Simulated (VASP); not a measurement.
A run of VASP 6.6.1 is set up as follows.

The input POSCAR:

```
GaGe
1.0
    3.6684400653      0.0000000000      0.0000000000
    0.0000000000      3.6684400653      0.0000000000
    0.0000000000      0.0000000000      3.6684400653
Ga Ge
1 1
Direct
    0.0000000000      0.0000000000      0.0000000000
    0.5000000000      0.5000000000      0.5000000000
```

Contents of INCAR.step1:

```
PREC     = Accurate       # precision mode
ENCUT    = 520            # plane-wave cutoff, eV
ISMEAR   = 0              # smearing method
SIGMA    = 0.1            # smearing width, eV
LREAL    = F              # projectors in reciprocal space
LASPH    = T              # aspherical terms in the spheres
NELM     = 80             # most SCF steps
NBANDS   = 20             # bands
GGA      = PE             # functional
ALGO     = Normal         # electronic algorithm
EDIFF    = 1E-4           # SCF threshold, eV
LWAVE    = T              # write WAVECAR
LCHARG   = F              # write CHGCAR
```

Contents of INCAR.step2:

```
PREC     = Accurate       # precision mode
ENCUT    = 520            # plane-wave cutoff, eV
EDIFF    = 1E-6           # SCF threshold, eV
ISMEAR   = 0              # smearing method
SIGMA    = 0.1            # smearing width, eV
LREAL    = F              # projectors in reciprocal space
LASPH    = T              # aspherical terms in the spheres
NELM     = 80             # most SCF steps
ALGO     = Normal         # electronic algorithm
ISIF     = 2              # what is computed and relaxed
LWAVE    = F              # write WAVECAR
LCHARG   = T              # write CHGCAR
METAGGA  = R2SCAN         # meta-GGA
LMIXTAU  = T            
LELF     = T              # ELF
LVHAR    = T            
NBANDS   = 20             # bands
ISTART   = 1
```

File KPOINTS:

```
Automatic mesh
0
Gamma
  6 6 6
```

Potentials or basis: VASP PAW PBE potentials, release 64 (Ga_d, Ge_d).

Launch:

```bash
$ cat potpaw_PBE.64/Ga_d/POTCAR potpaw_PBE.64/Ge_d/POTCAR > POTCAR
$ cp INCAR.step1 INCAR
$ mpirun -np 1 vasp_std > vasp.out
$ cp INCAR.step2 INCAR
$ mpirun -np 1 vasp_std > vasp.out
```

Q: What does it give for the pressure?

A: -9.0 GPa.

Q: Estimate the band gap on the k mesh.

A: Zero (an odd number of electrons rules out a gap without spin polarisation).

Caveat: the cell stands under tension; the PAW data sets were made with another functional, which shifts forces and pressure a little; an odd number of electrons without spin polarisation forces a metal; a magnetic or distorted state may lie lower.

Timing: the r2SCAN single point behind this (2 atoms in its input) took 29 s (wall time) on one MPI rank of Intel Xeon 6975P-C (Granite Rapids). The host was shared, so the time is rough.
